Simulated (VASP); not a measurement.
# Ru (P6_3/mmc) in VASP: single point with PBE

Aim: the single point of Ru with PBE.

All numbers are computed with VASP 6.6.1; they aren't measurements. Logs are shortened: lines on timing, memory, paths and dates and some standing lists are left out, and cuts for length are marked.

## Step 1: The cell of the first run

It takes space group P6_3/mmc (No. 194, hexagonal). Conventional cell: a = 2.706 Å, b = 2.706 Å, c = 4.282 Å, α = 90.00°, β = 90.00°, γ = 120.00°. Ru (site symmetry -6m2) has 12 Ru at 2.65 to 2.71 Å within 3.5 Å.

## Step 2: Single point, PBE

Contents of INCAR:

```
PREC = Accurate
ENCUT = 500
EDIFF = 1E-6
ISMEAR = 0
SIGMA = 0.1
LREAL = False
LASPH = True
NELM = 120
ALGO = Normal
ISIF = 2
LWAVE = False
LCHARG = False
GGA = PE
NBANDS = 21
GGA_COMPAT = False
```

Contents of KPOINTS:

```
Automatic mesh
0
Gamma
  9 9 4
```

Contents of POSCAR:

```
Ru
1.0
    2.7057993342      0.0000000000      0.0000000000
   -1.3528996671      2.3432909610      0.0000000000
    0.0000000000      0.0000000000      4.2819000000
Ru
2
Direct
    0.3333333333      0.6666666667      0.2500000000
    0.6666666667      0.3333333333      0.7500000000
```

Potentials or basis: VASP PAW PBE potentials, release 64 (Ru_pv).

Launch:

```sh
> cat potpaw_PBE.64/Ru_pv/POTCAR > POTCAR
> mpirun -np 1 vasp_std > vasp.out
```

OUTCAR:

```text
PREC = Accurate
   ENCUT = 500
   EDIFF = 1E-6
   ISMEAR = 0
   LREAL = False
   LASPH = True
   NELM = 120
   ISIF = 2
   GGA = PE

 ion  position               nearest neighbor table
   1  0.333  0.667  0.250-   2 2.65   2 2.65   2 2.65   2 2.65   2 2.65   2 2.65
   2  0.667  0.333  0.750-   1 2.65   1 2.65   1 2.65   1 2.65   1 2.65   1 2.65

  LATTYP: Found a hexagonal cell.
 ALAT       =     2.7057993342
 C/A-ratio  =     1.5824898565

  Lattice vectors:

 A1 = (   2.7057993342,   0.0000000000,   0.0000000000)
 A2 = (  -1.3528996671,   2.3432909610,   0.0000000000)
 A3 = (   0.0000000000,   0.0000000000,   4.2819000000)

Analysis of symmetry for initial positions (statically):
=====================================================================
 Subroutine PRICEL returns:
 Original cell was already a primitive cell.

 Routine SETGRP: Setting up the symmetry group for a
 hexagonal supercell.

 Subroutine GETGRP returns: Found 24 space group operations
 (whereof 12 operations were pure point group operations)
 out of a pool of 24 trial point group operations.

The static configuration has the point symmetry D_3d.
 The point group associated with its full space group is D_6h.

Analysis of symmetry for dynamics (positions and initial velocities):
=====================================================================
 Subroutine PRICEL returns:
 Original cell was already a primitive cell.

 Routine SETGRP: Setting up the symmetry group for a
 hexagonal supercell.

 Subroutine GETGRP returns: Found 24 space group operations
 (whereof 12 operations were pure point group operations)
 out of a pool of 24 trial point group operations.

The dynamic configuration has the point symmetry D_3d.
 The point group associated with its full space group is D_6h.

 Subroutine INISYM returns: Found 24 space group operations
 (whereof 12 operations are pure point group operations),
 and found     1 'primitive' translations

----------------------------------------------------------------------------------------

                                     Primitive cell

  volume of cell :      27.1493

  direct lattice vectors                    reciprocal lattice vectors
     2.705799334  0.000000000  0.000000000     0.369576556  0.213375124  0.000000000
    -1.352899667  2.343290961  0.000000000     0.000000000  0.426750249  0.000000000
     0.000000000  0.000000000  4.281900000     0.000000000  0.000000000  0.233541185

  length of vectors
     2.705799334  2.705799334  4.281900000     0.426750249  0.426750249  0.233541185

  position of ions in fractional coordinates (direct lattice)
     0.333333333  0.666666667  0.250000000
     0.666666667  0.333333333  0.750000000

  ion indices of the primitive-cell ions
   primitive index   ion index
                 1           1
                 2           2

----------------------------------------------------------------------------------------

 KPOINTS: Automatic mesh

Automatic generation of k-mesh.
 Grid dimensions read from file:
 generate k-points for:    9    9    4

 Generating k-lattice:

  Cartesian coordinates                     Fractional coordinates (reciprocal lattice)
     0.041064062  0.023708347  0.000000000     0.111111111  0.000000000  0.000000000
     0.000000000  0.047416694  0.000000000     0.000000000  0.111111111  0.000000000
     0.000000000  0.000000000  0.058385296     0.000000000  0.000000000  0.250000000

  Length of vectors
     0.047416694  0.047416694  0.058385296

  Shift w.r.t. Gamma in fractional coordinates (k-lattice)
     0.000000000  0.000000000  0.000000000

 Subroutine IBZKPT returns following result:
 ===========================================

 Found     36 irreducible k-points:

 Following reciprocal coordinates:
            Coordinates               Weight
  0.000000  0.000000  0.000000      1.000000
  0.111111 -0.000000  0.000000      6.000000
  0.222222 -0.000000  0.000000      6.000000
  0.333333  0.000000  0.000000      6.000000
  0.444444 -0.000000  0.000000      6.000000
  0.111111  0.111111  0.000000      6.000000
[... 16 lines left out ...]
  0.333333  0.222222  0.250000     24.000000
  0.333333  0.333333  0.250000      4.000000
 [... further k-points ...]
   k-points           NKPTS =     36   k-points in BZ     NKDIM =     36   number of bands    NBANDS=     21
   number of dos      NEDOS =    301   number of ions     NIONS =      2
   total plane-waves  NPLWV =  12800
   dimension x,y,z NGX =    20 NGY =   20 NGZ =   32
   dimension x,y,z NGXF=    40 NGYF=   40 NGZF=   64
   ions per type =               2
   NGX,Y,Z   is equivalent  to a cutoff of  12.29, 12.29, 12.42 a.u.
   NGXF,Y,Z  is equivalent  to a cutoff of  24.58, 24.58, 24.85 a.u.
 SYSTEM =  unknown system
   PREC   = accura    normal or accurate (medium, high low for compatibility)
   ISTART =      0    job   : 0-new  1-cont  2-samecut
   ICHARG =      2    charge: 1-file 2-atom 10-const
   ISPIN  =      1    spin polarized calculation?
   LNONCOLLINEAR =      F non collinear calculations
   LSORBIT =      F    spin-orbit coupling
   LASPH  =      T    aspherical Exc in radial PAW
   ENCUT  =  500.0 eV  36.75 Ry    6.06 a.u.   4.93  4.93  7.81*2*pi/ulx,y,z
   NELM   =    120;   NELMIN=  2; NELMDL= -5     # of ELM steps
   EDIFF  = 0.1E-05   stopping-criterion for ELM
   LREAL  =      F    real-space projection
   EDIFFG = 0.1E-04   stopping-criterion for IOM
   NSW    =      0    number of steps for IOM
   IBRION =     -1    ionic relax: 0-MD 1-quasi-New 2-CG
   NFREE  =      0    steps in history (QN), initial steepest desc. (CG)
   ISIF   =      2    stress and relaxation
   ISYM   =      2    0-nonsym 1-usesym 2-fastsym
   POTIM  = 0.5000    time-step for ionic-motion
   TEBEG  =    0.0;   TEEND  =   0.0 temperature during run
   PSTRESS=    0.0 pullay stress
   NELECT =      28.0000    total number of electrons
   NUPDOWN=      -1.0000    fix difference up-down
   EMIN   =  10.00;   EMAX   =-10.00  energy-range for DOS
   EFERMI =   0.00;   METHOD = LEGACY
   ISMEAR =     0;   SIGMA  =   0.10  broadening in eV -4-tet -1-fermi 0-gaus
   EFERMI_NEDOS =   21; number of points for ismear=-14 and -15
   IALGO  =     38    algorithm
   IMIX   =      4    mixing-type and parameters
     AMIX     =   0.40;   BMIX     =  1.00
     AMIX_MAG =   1.60;   BMIX_MAG =  1.00
  volume/ion in A,a.u.               =      13.57        91.61
  Fermi-wavevector in a.u.,A,eV,Ry     =   1.654022  3.125649 37.222686  2.735790
  Thomas-Fermi vector in A             =   2.742361
   LORBIT       =      0    0 simple, 1 ext, 2 COOP (PROOUT), +10 PAW based schemes
   GGA     = PE    functional components
   LHFCALC =     F    Hartree Fock is set to
   AEXX    =    0.0000 exact exchange contribution
   IVDW    =     0    specifies the selected vdW correction
   LEPSILON=     F    determine dielectric tensor
   LRPA    =     F    only Hartree local field effects (RPA)
 non-spin polarized calculation
 Gauss-broadening in eV      SIGMA  =   0.10
  energy-cutoff  :      500.00
  volume of cell :       27.15
 maximum number of plane-waves:       708
 NGX is ok and might be reduce to    20

 number of electron      28.0000009 magnetization

 Free energy of the ion-electron system (eV)
  ---------------------------------------------------
  ext. energy  EPLUGINS =         0.00000000
  ---------------------------------------------------
  free energy    TOTEN  =       -18.45656378 eV

  energy without entropy =      -18.44547574  energy(sigma->0) =      -18.45101976

 E-fermi :  13.0170     XC(G=0): -14.1214

 val. band max:       13.0134925769   @ k =   0.3333   0.3333   0.2500
 cond. band min:      13.0359191347   @ k =   0.3333   0.0000   0.0000
 fundamental gap:      0.0224265578
 Fermi energy:        13.0169984787

 k-point     1 :       0.0000    0.0000    0.0000
  band No.  band energies     occupation
      1     -30.8175      2.00000
      2     -29.8705      2.00000
      3     -29.8705      2.00000
      4     -29.7003      2.00000
      5     -29.7003      2.00000
      6     -29.6742      2.00000
[... 13 lines left out ...]
     20      23.2561      0.00000
     21      23.2896      0.00000

 k-point     2 :       0.1111   -0.0000    0.0000
  band No.  band energies     occupation
      1     -30.7760      2.00000
      2     -29.9580      2.00000
      3     -29.8998      2.00000
      4     -29.7912      2.00000
      5     -29.7125      2.00000
      6     -29.6937      2.00000
[... 13 lines left out ...]
     20      23.2561      0.00000
     21      23.2783      0.00000

 k-point     3 :       0.2222   -0.0000    0.0000
  band No.  band energies     occupation
      1     -30.6612      2.00000
      2     -30.1796      2.00000
      3     -30.0136      2.00000
      4     -29.9706      2.00000
      5     -29.7525      2.00000
      6     -29.7462      2.00000
[... 13 lines left out ...]
     20      23.2560      0.00000
     21      23.2656      0.00000

 k-point     4 :       0.3333    0.0000    0.0000
  band No.  band energies     occupation
      1     -30.5032      2.00000
      2     -30.4313      2.00000
      3     -30.2546      2.00000
      4     -30.0470      2.00000
      5     -29.8464      2.00000
      6     -29.7876      2.00000
[... 13 lines left out ...]
     20      23.2554      0.00000
     21      23.2576      0.00000

 k-point     5 :       0.4444   -0.0000    0.0000
  band No.  band energies     occupation
      1     -30.5949      2.00000
      2     -30.4059      2.00000
      3     -30.3616      2.00000
      4     -30.0953      2.00000
      5     -29.9458      2.00000
      6     -29.8156      2.00000
[... 13 lines left out ...]
     20      23.2556      0.00000
     21      23.7508      0.00000
[... 382 lines left out ...]
     20      23.2535      0.00000
     21      23.7806      0.00000

 k-point    22 :       0.2222    0.2222    0.2500
  band No.  band energies     occupation
      1     -30.5588      2.00000
      2     -30.4532      2.00000
      3     -30.1517      2.00000
      4     -30.1457      2.00000
      5     -29.9569      2.00000
      6     -29.8448      2.00000
[... 13 lines left out ...]
     20      23.2556      0.00000
     21      24.8320      0.00000

 k-point    23 :       0.3333    0.2222    0.2500
  band No.  band energies     occupation
      1     -30.5795      2.00000
      2     -30.4909      2.00000
      3     -30.2908      2.00000
      4     -30.1038      2.00000
      5     -30.0186      2.00000
      6     -29.8965      2.00000
[... 13 lines left out ...]
     20      23.2538      0.00000
     21      23.4713      0.00000

 k-point    24 :       0.3333    0.3333    0.2500
  band No.  band energies     occupation
      1     -30.4748      2.00000
      2     -30.4748      2.00000
      3     -30.4281      2.00000
      4     -30.1705      2.00000
      5     -29.9644      2.00000
      6     -29.9644      2.00000
[... 13 lines left out ...]
     20      23.2555      0.00000
     21      23.2555      0.00000

 [... further k-points ...]

------------------------ aborting loop because EDIFF is reached ----------------------------------------

  FORCE on cell =-STRESS in cart. coord.  units (eV):
  Direction    XX          YY          ZZ          XY          YZ          ZX
  --------------------------------------------------------------------------------------
  -------------------------------------------------------------------------------------
  Total        0.9169020      0.9169020      0.5002950      0.0000000      0.0000000     -0.0000000
  in kB       54.1097049     54.1097049     29.5242215      0.0000000      0.0000000     -0.0000000
  external PRESSURE =      45.9145437 kB  Pullay stress =       0.0000000 kB

 VOLUME and BASIS-vectors are now :
 -----------------------------------------------------------------------------
  energy-cutoff  :      500.00
  volume of cell :       27.15
      direct lattice vectors                 reciprocal lattice vectors
     2.705799334  0.000000000  0.000000000     0.369576556  0.213375124  0.000000000
    -1.352899667  2.343290961  0.000000000     0.000000000  0.426750249  0.000000000
     0.000000000  0.000000000  4.281900000     0.000000000  0.000000000  0.233541185

 POSITION                                       TOTAL-FORCE (eV/Angst)
 -----------------------------------------------------------------------------------
     -0.00000      1.56219      1.07048         0.000000      0.000000      0.000000
      1.35290      0.78110      3.21143        -0.000000      0.000000      0.000000
 -----------------------------------------------------------------------------------
    total drift:                               -0.000000      0.000000     -0.000000

  FREE ENERGIE OF THE ION-ELECTRON SYSTEM (eV)
  ---------------------------------------------------
  free  energy   TOTEN  =       -18.4565637821 eV

  energy  without entropy=      -18.4454757446  energy(sigma->0) =      -18.45101976
```

Run time: 19 s. Hardware: 1 thread of Intel Xeon 8481C, shared host; peak memory 0.14 GiB.

Results:

```yaml
Free_energy: -18.4566 eV
Pressure: 4.6 GPa
Band_gap_on_the_k_mesh: zero (bands 14 and 15 overlap by 3.04 eV)
```

Stress tensor (GPa, compression positive):
```
5.41 0.00 0.00
0.00 5.41 0.00
0.00 0.00 2.95
```

Levels at points of the mesh, in eV from the Fermi level:
```csv
k point,band 12,band 13,band 14,band 15,band 16,band 17
"(0.00, 0.00, 0.00)",-2.08,-2.08,-1.57,-1.57,1.00,1.00
"(0.00, 0.00, 0.50)",-2.93,-2.89,-2.89,0.37,0.37,0.37
```

Caveat: the k points lie up to 0.37 Å⁻¹ apart, too coarse for converged energies and pressures of a metal.

The gap in the log of VASP goes by the Fermi energy; the results here count the filled bands.